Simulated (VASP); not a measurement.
# CdF2 (P-3m1) in VASP: relaxation of cell and atoms with r2SCAN

Aim: the relaxation of cell and atoms of CdF2 with r2SCAN.

Program: VASP 6.6.1. These are calculated values, not measurements. Logs are shortened: lines on timing, memory, paths and dates and some standing lists are left out, and cuts for length are marked.

## (1) The cell of the first run

The structure is trigonal, space group P-3m1 (No. 164). The conventional cell has a = 3.190 Å, b = 3.190 Å, c = 5.104 Å, α = 90.00°, β = 90.00°, γ = 120.00°. Within 3.0 Å of Cd (site symmetry -3m) lie 6 F at 2.24 Å. F (site symmetry 3m) has 3 Cd at 2.24 Å within 3.0 Å.

## (2) Relaxation of cell and atoms, r2SCAN

POSCAR reads:

```
CdF2
1.0
    3.1900000000      0.0000000000      0.0000000000
   -1.5950000000      2.7626210381      0.0000000000
    0.0000000000      0.0000000000      5.1040000000
Cd F
1 2
Direct
    0.0000000000      0.0000000000      0.0000000000
    0.3333333333      0.6666666667      0.2500000000
    0.6666666667      0.3333333333      0.7500000000
```

INCAR.step1 reads:

```
PREC = Accurate ; ENCUT = 770
ISMEAR = 0 ; SIGMA = 0.01
LREAL = False ; LASPH = True
NELM = 120 ; GGA = PE
ALGO = Normal ; EDIFF = 1E-5
LWAVE = True ; LCHARG = False
GGA_COMPAT = False ; IBRION = 2
ISIF = 3 ; EDIFFG = -0.005
NELMIN = 4 ; NSW = 100
```

INCAR.step2 reads:

```
PREC = Accurate ; ENCUT = 770
EDIFF = 1E-7 ; ISMEAR = 0
SIGMA = 0.01 ; LREAL = False
LASPH = True ; NELM = 120
ALGO = Normal ; ISIF = 3
LWAVE = False ; LCHARG = False
METAGGA = R2SCAN ; LMIXTAU = True
IBRION = 2 ; NSW = 80
EDIFFG = -0.02 ; ISTART = 1
GGA_COMPAT = False ; NELMIN = 4
```

KPOINTS reads:

```
Automatic mesh
0
Gamma
  5 5 3
```

Potentials or basis: VASP PAW PBE potentials, release 64 (Cd_sv_GW, F).

The run is started by

```bash
> cat potpaw_PBE.64/Cd_sv_GW/POTCAR potpaw_PBE.64/F/POTCAR > POTCAR
> cp INCAR.step1 INCAR
> mpirun -np 1 vasp_std > vasp.out
> cp INCAR.step2 INCAR
> mpirun -np 1 vasp_std > vasp.out
```

OUTCAR:

```text
PREC = Accurate
   ENCUT = 770
   EDIFF = 1E-7
   ISMEAR = 0
   LREAL = False
   LASPH = True
   NELM = 120
   ISIF = 3
   METAGGA = R2SCAN
   IBRION = 2
   NSW = 80
   EDIFFG = -0.02
   ISTART = 1
   NELMIN = 4

 ion  position               nearest neighbor table
   1  0.000  0.000  0.000-   2 2.24   3 2.24   3 2.24   2 2.24   3 2.24   2 2.24
   2  0.333  0.667  0.250-   1 2.24   1 2.24   1 2.24
   3  0.667  0.333  0.750-   1 2.24   1 2.24   1 2.24

  LATTYP: Found a hexagonal cell.
 ALAT       =     3.1900000000
 C/A-ratio  =     1.6000000000

  Lattice vectors:

 A1 = (   3.1900000000,   0.0000000000,   0.0000000000)
 A2 = (  -1.5950000000,   2.7626210381,   0.0000000000)
 A3 = (   0.0000000000,   0.0000000000,   5.1040000000)

Analysis of symmetry for initial positions (statically):
=====================================================================
 Subroutine PRICEL returns:
 Original cell was already a primitive cell.

 Routine SETGRP: Setting up the symmetry group for a
 hexagonal supercell.

 Subroutine GETGRP returns: Found 12 space group operations
 (whereof 12 operations were pure point group operations)
 out of a pool of 24 trial point group operations.

The static configuration has the point symmetry D_3d.

Analysis of symmetry for dynamics (positions and initial velocities):
=====================================================================
 Subroutine PRICEL returns:
 Original cell was already a primitive cell.

 Routine SETGRP: Setting up the symmetry group for a
 hexagonal supercell.

 Subroutine GETGRP returns: Found 12 space group operations
 (whereof 12 operations were pure point group operations)
 out of a pool of 24 trial point group operations.

The dynamic configuration has the point symmetry D_3d.

 Subroutine INISYM returns: Found 12 space group operations
 (whereof 12 operations are pure point group operations),
 and found     1 'primitive' translations

----------------------------------------------------------------------------------------

                                     Primitive cell

  volume of cell :      44.9803

  direct lattice vectors                    reciprocal lattice vectors
     3.190000000  0.000000000  0.000000000     0.313479624  0.180987545  0.000000000
    -1.595000000  2.762621038  0.000000000     0.000000000  0.361975090  0.000000000
     0.000000000  0.000000000  5.104000000     0.000000000  0.000000000  0.195924765

  length of vectors
[... 86 lines left out ...]
   ISMEAR =     0;   SIGMA  =   0.01  broadening in eV -4-tet -1-fermi 0-gaus
   EFERMI_NEDOS =   21; number of points for ismear=-14 and -15
   IALGO  =     38    algorithm
   IMIX   =      4    mixing-type and parameters
     AMIX     =   0.40;   BMIX     =  1.00
     AMIX_MAG =   1.60;   BMIX_MAG =  1.00
  volume/ion in A,a.u.               =      14.99       101.18
  Fermi-wavevector in a.u.,A,eV,Ry     =   1.491284  2.818117 30.258362  2.223927
  Thomas-Fermi vector in A             =   2.603958
   LORBIT       =      0    0 simple, 1 ext, 2 COOP (PROOUT), +10 PAW based schemes
   METAGGA = R2SCAN    functional components
   LHFCALC =     F    Hartree Fock is set to
   AEXX    =    0.0000 exact exchange contribution
   IVDW    =     0    specifies the selected vdW correction
   LEPSILON=     F    determine dielectric tensor
   LRPA    =     F    only Hartree local field effects (RPA)
 conjugate gradient relaxation of ions
 non-spin polarized calculation
 Gauss-broadening in eV      SIGMA  =   0.01
  energy-cutoff  :      770.00
  volume of cell :       44.98
 maximum number of plane-waves:      2196
 NGX is ok and might be reduce to    30

--------------------------------------- Ionic step        1  -------------------------------------------

 number of electron      33.9999997 magnetization

 Free energy of the ion-electron system (eV)
  ---------------------------------------------------
  ext. energy  EPLUGINS =         0.00000000
  ---------------------------------------------------
  free energy    TOTEN  =       -33.00896791 eV

  energy without entropy =      -33.00896791  energy(sigma->0) =      -33.00896791

------------------------ aborting loop because EDIFF is reached ----------------------------------------

  FORCE on cell =-STRESS in cart. coord.  units (eV):
  Direction    XX          YY          ZZ          XY          YZ          ZX
  --------------------------------------------------------------------------------------
  -------------------------------------------------------------------------------------
  Total        2.1264436      2.1264436     -2.0133277     -0.0000000      0.0000000      0.0000000
  in kB       75.7428760     75.7428760    -71.7137408     -0.0000000      0.0000000      0.0000000
  external PRESSURE =      26.5906704 kB  Pullay stress =       0.0000000 kB
[... 92 lines left out ...]
  FREE ENERGIE OF THE ION-ELECTRON SYSTEM (eV)
  ---------------------------------------------------
  free  energy   TOTEN  =       -33.3409240075 eV

  energy  without entropy=      -33.3409240075  energy(sigma->0) =      -33.34092401

 E-fermi :  -1.2750     XC(G=0):  -9.9860

 val. band max:       -1.4663305279   @ k =   0.0000   0.0000   0.3333
 cond. band min:       2.4363315287   @ k =   0.0000   0.0000   0.0000
 fundamental gap:      3.9026620566
 Fermi energy:        -1.2749689906

 k-point     1 :       0.0000    0.0000    0.0000
  band No.  band energies     occupation
      1    -102.5709      2.00000
      2     -62.8289      2.00000
      3     -62.7401      2.00000
      4     -62.7401      2.00000
      5     -23.0852      2.00000
      6     -22.4976      2.00000
[... 277 lines left out ...]
     20      10.1241      0.00000
     21      12.1311      0.00000

[... ionic steps 4 to 22 ...]

--------------------------------------- Ionic step       23  -------------------------------------------

 number of electron      34.0000007 magnetization

------------------------ aborting loop because EDIFF is reached ----------------------------------------
[... 69 lines left out ...]
--------------------------------------- Ionic step       25  -------------------------------------------

 number of electron      34.0000006 magnetization

 Free energy of the ion-electron system (eV)
  ---------------------------------------------------
  ext. energy  EPLUGINS =         0.00000000
  ---------------------------------------------------
  free energy    TOTEN  =       -33.44736495 eV

  energy without entropy =      -33.44736495  energy(sigma->0) =      -33.44736495

 E-fermi :  -0.7033     XC(G=0): -10.5180

 val. band max:       -0.8236656440   @ k =   0.4000  -0.0000   0.0000
 cond. band min:       2.9034548039   @ k =   0.0000   0.0000   0.0000
 fundamental gap:      3.7271204478
 Fermi energy:        -0.7032503355

 k-point     1 :       0.0000    0.0000    0.0000
  band No.  band energies     occupation
      1    -101.9872      2.00000
      2     -62.2486      2.00000
      3     -62.1547      2.00000
      4     -62.1547      2.00000
      5     -22.5552      2.00000
      6     -21.8675      2.00000
[... 307 lines left out ...]
  FREE ENERGIE OF THE ION-ELECTRON SYSTEM (eV)
  ---------------------------------------------------
  free  energy   TOTEN  =       -33.4473649478 eV

  energy  without entropy=      -33.4473649478  energy(sigma->0) =      -33.44736495

 reached required accuracy - stopping structural energy minimisation
```

OUTCAR.step1:

```text
PREC = Accurate
   ENCUT = 770
   ISMEAR = 0
   LREAL = False
   LASPH = True
   NELM = 120
   GGA = PE
   EDIFF = 1E-5
   IBRION = 2
   ISIF = 3
   EDIFFG = -0.005
[... 383 lines left out ...]
 cond. band min:       1.6231987584   @ k =   0.0000   0.0000   0.0000
 fundamental gap:      3.3641530724
 Fermi energy:        -1.5734108013

 k-point     1 :       0.0000    0.0000    0.0000
  band No.  band energies     occupation
      1    -100.2769      2.00000
      2     -61.4239      2.00000
      3     -61.3442      2.00000
      4     -61.3442      2.00000
      5     -21.9438      2.00000
      6     -21.4455      2.00000
[... 307 lines left out ...]
  FREE ENERGIE OF THE ION-ELECTRON SYSTEM (eV)
  ---------------------------------------------------
  free  energy   TOTEN  =       -10.7836197022 eV

  energy  without entropy=      -10.7836197022  energy(sigma->0) =      -10.78361970

 reached required accuracy - stopping structural energy minimisation
```

OSZICAR.step1:

```text
N       E                     dE             d eps       ncg     rms          rms(c)
DAV:   1     0.753398460906E+03    0.75340E+03   -0.24385E+04   504   0.276E+03
DAV:   2     0.817944234841E+02   -0.67160E+03   -0.63012E+03   509   0.835E+02
DAV:   3    -0.904444216026E+01   -0.90839E+02   -0.88360E+02   769   0.329E+02
DAV:   4    -0.121070818253E+02   -0.30626E+01   -0.30548E+01   592   0.631E+01
[... 599 lines left out ...]
       N       E                     dE             d eps       ncg     rms          rms(c)
DAV:   1    -0.107836313957E+02   -0.11033E-04   -0.42830E-04   584   0.585E-01    0.290E-02
DAV:   2    -0.107836198422E+02    0.11553E-04   -0.39852E-05   444   0.174E-01    0.803E-03
DAV:   3    -0.107836189702E+02    0.87201E-06   -0.30731E-06   252   0.561E-02    0.300E-03
DAV:   4    -0.107836197022E+02   -0.73195E-06   -0.27181E-06   252   0.217E-02
  89 F= -.10783620E+02 E0= -.10783620E+02  d E =-.197948E-04
```

Wall time 64 min (1 thread of Intel Xeon Platinum 8375C at 2.90GHz (Ice Lake), shared host); peak memory 0.23 GiB.

What came out:

| Property | Result |
| --- | --- |
| Free energy | -33.4474 eV |
| Relaxed volume | 14.48 Å³/atom |
| Relaxed cell | a = 3.510 Å, b = 3.510 Å, c = 4.072 Å, α = 90.00°, β = 90.00°, γ = 120.00° |
| Space group after relaxing (to 0.1 Å) | P-3m1 (No. 164) |
| Energy gained by relaxing | 146.1 meV/atom |
| Ionic steps | 25 |
| Pressure after relaxing | 0.1 GPa |
| Largest force after relaxing | 0.004 eV/Å |
| Band gap on the k mesh | 3.73 eV (least direct gap 3.90 eV) |

Forces on the atoms (eV/Å):
```
Cd   0.000  0.000  0.000
F    0.000  0.000 -0.004
F    0.000  0.000  0.004
```

Step by step:
| step | energy change (eV) | largest force (eV/Å) | pressure (GPa) | volume (Å³) |
| --- | --- | --- | --- | --- |
| 1 | 0.0000 | 0.7032 | 2.66 | 44.98 |
| 2 | -0.2118 | 0.6390 | 0.20 | 46.55 |
| 3 | -0.3320 | 0.4716 | -6.77 | 50.48 |
| 4 | -0.3667 | 0.5604 | -4.28 | 49.09 |
| 5 | -0.4196 | 0.2463 | 2.33 | 45.95 |
| 6 | -0.4260 | 0.0360 | 0.48 | 46.71 |
| 7 | -0.4292 | 0.0378 | -0.04 | 46.79 |
| 8 | -0.4299 | 0.0395 | -0.47 | 46.85 |
| 9 | -0.4309 | 0.0892 | -0.07 | 46.43 |
| 10 | -0.4311 | 0.1201 | 0.19 | 46.17 |
| 11 | -0.4321 | 0.1110 | 0.06 | 46.00 |
| 12 | -0.4342 | 0.0839 | -0.30 | 45.49 |
| 13 | -0.4344 | 0.0308 | -0.95 | 44.45 |
| 14 | -0.4350 | 0.0574 | -0.64 | 44.94 |
| 15 | -0.4361 | 0.0653 | -0.38 | 44.58 |
| 16 | -0.4368 | 0.0735 | -0.09 | 44.19 |
| 17 | -0.4369 | 0.0886 | 0.53 | 43.40 |
| 18 | -0.4371 | 0.0824 | 0.26 | 43.74 |
| 19 | -0.4377 | 0.0534 | 0.09 | 43.68 |
| 20 | -0.4381 | 0.0081 | -0.24 | 43.54 |
| 21 | -0.4381 | 0.0023 | -0.18 | 43.56 |
| 22 | -0.4383 | 0.0068 | 0.17 | 43.45 |
| 23 | -0.4383 | 0.0094 | 0.18 | 43.38 |
| 24 | -0.4383 | 0.0087 | 0.15 | 43.40 |
| 25 | -0.4384 | 0.0042 | 0.07 | 43.44 |

Final structure:
```xyz
3
Lattice="3.5095 0.0000 0.0000 -1.7548 3.0393 0.0000 0.0000 0.0000 4.0721" Properties=species:S:1:pos:R:3 pbc="T T T"
Cd    0.0000    0.0000    4.0721
F     0.0000    2.0262    0.9706
F     1.7548    1.0131    3.1015
```

Levels at points of the mesh, in eV from the valence-band top:
| k point | band 15 | band 16 | band 17 | band 18 | band 19 | band 20 |
| --- | --- | --- | --- | --- | --- | --- |
| (0.00, 0.00, 0.00) | -0.56 | -0.17 | -0.17 | 3.73 | 10.57 | 15.89 |

Caveat: the k points lie up to 0.51 Å⁻¹ apart in the final cell; a cell axis changed by over 15 % at a fixed basis, so the end point is rough; the PAW data sets were made with another functional, which shifts forces and pressure a little.
